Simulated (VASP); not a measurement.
Here is a VASP 6.6.1 calculation.

File POSCAR:

```
C
1.0
    4.9103179762      0.0000000000      0.0000000000
   -2.4551589881      4.2524601081      0.0000000000
    0.0000000000      0.0000000000     26.1759595177
C
8
Direct
    0.8340813338      0.3347658294      0.7040584805
    0.8340178289      0.8325853329      0.7040584805
    0.3333333333      0.3333333333      0.7079293625
    0.3319008373      0.8326488377      0.7040584805
    0.0014324960      0.1674146671      0.7040584805
    0.0000000000      0.6666666667      0.7079293625
    0.4992519996      0.1673511623      0.7040584805
    0.4993155044      0.6652341706      0.7040584805
```

File INCAR.step1:

```
  ALGO = Normal
  DIPOL = 0.5 0.5 0.705
  EDIFF = 1E-5
  ENCUT = 580
  GGA = PE
  GGA_COMPAT = F
  IDIPOL = 3
  ISMEAR = 0
  LASPH = T
  LCHARG = F
  LDIPOL = T
  LREAL = F
  LWAVE = T
  NBANDS = 26
  NELM = 120
  NELMDL = -8
  PREC = Accurate
  SIGMA = 0.04
```

INCAR.step2

```
  ALGO = Normal
  BPARAM = 11.95
  CPARAM = 0.0093
  DIPOL = 0.5 0.5 0.705
  EDIFF = 1E-6
  ENCUT = 580
  GGA_COMPAT = F
  IDIPOL = 3
  ISIF = 2
  ISMEAR = 0
  ISTART = 1
  IVDW_NL = 2
  LASPH = T
  LCHARG = F
  LDIPOL = T
  LMIXTAU = T
  LREAL = F
  LUSE_VDW = T
  LWAVE = F
  METAGGA = R2SCAN
  NBANDS = 26
  NELM = 120
  PREC = Accurate
  SIGMA = 0.04
```

File KPOINTS:

```
k-points
0
Gamma
  9 9 1
```

Potentials or basis: VASP PAW PBE potentials, release 64 (C).

Command:

```console
$ cat potpaw_PBE.64/C/POTCAR > POTCAR
$ cp INCAR.step1 INCAR
$ mpirun -np 1 vasp_std > vasp.out
$ cp INCAR.step2 INCAR
$ mpirun -np 1 vasp_std > vasp.out
```

Q: What does it give for the band gap on the k mesh?

A: Zero (filled and empty bands touch).

Q: Predict the largest force.

A: 1.366 eV/Å.

Forces on the atoms (eV/Å):
```
C   -0.013 -0.434  0.455
C   -0.369  0.229  0.455
C    0.000  0.000 -1.366
C    0.383  0.205  0.455
C   -0.369 -0.229  0.455
C    0.000  0.000 -1.366
C    0.383 -0.205  0.455
C   -0.013  0.434  0.455
```

Caveat: the PAW data sets were made with another functional, which shifts forces and pressure a little.

Run time: the VASP run behind this (8 atoms in its input) took 30 min on one MPI rank of virtual AMD Turin. The host was shared with other jobs.
